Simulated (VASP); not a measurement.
Write the native input for VASP 6.6.1 that does the following.

```
Task                   : single point
Functional             : PBE
Dispersion             : D3(BJ)
Potentials or basis    : VASP PAW PBE potentials, release 64 (Sn_d, O)
Cutoff                 : 520 eV
k mesh                 : 7 × 8 × 1
Occupations            : gaussian, width 0.05 eV
Spin                   : no spin polarisation
Dipole correction      : yes
Further INCAR settings : ALGO = Normal; EDIFF = 1e-06; NBANDS = 50; NELMDL = -8
```

The structure of SnO lies in POSCAR:

```
SnO
1.0
    3.9397224397      0.0000000000      0.0000000000
    0.0000000000      3.3762906050      0.0000000000
    0.0000000000      0.0000000000     22.8268132960
Sn O
4 4
Direct
    0.1289478484      0.2500000000      0.3138154483
    0.6289478484      0.7500000000      0.1971365841
   -0.2460521516      0.2500000000      0.6232500836
    0.2539478484      0.7500000000      0.5065712195
    0.4310521516      0.7500000000      0.2846288212
   -0.0689478484      0.2500000000      0.2263232112
    0.0560521516      0.7500000000      0.5940634566
   -0.4439478484      0.2500000000      0.5357578465
```

This cell differs from its parent crystal: layers slid over each other.

One way to write it, as run:

INCAR

```
SYSTEM = SnO
ALGO = Normal ; DIPOL = 0.5 0.5 0.410
EDIFF = 1E-6 ; ENCUT = 520
GGA = PE ; GGA_COMPAT = .FALSE.
IDIPOL = 3 ; ISIF = 2
ISMEAR = 0 ; IVDW = 12
LASPH = .TRUE. ; LCHARG = .FALSE.
LDIPOL = .TRUE. ; LREAL = .FALSE.
LWAVE = .FALSE. ; NBANDS = 50
NELM = 120 ; NELMDL = -8
PREC = Accurate ; SIGMA = 0.05
```

KPOINTS

```
k-points
0
G
  7 8 1
  0 0 0
```

Potentials or basis: VASP PAW PBE potentials, release 64 (Sn_d, O).

Command:

```bash
$ cat potpaw_PBE.64/Sn_d/POTCAR potpaw_PBE.64/O/POTCAR > POTCAR
$ mpirun -np 1 vasp_std > vasp.out
```

It gave:

```yaml
Largest_force: 0.156 eV/Å
Band_gap_on_the_k_mesh: 2.35 eV (least direct gap 2.81 eV)
Dispersion_energy_per_atom: -0.163 eV
```

Caveat: the cell differs from its parent crystal (layers slid over each other); spin-orbit coupling is left out, which moves the levels of the heavy elements.

Run time: 16 min on 1 thread of Oxide Virtual Turin-like Processor, on a shared host, peak memory 0.49 GiB.
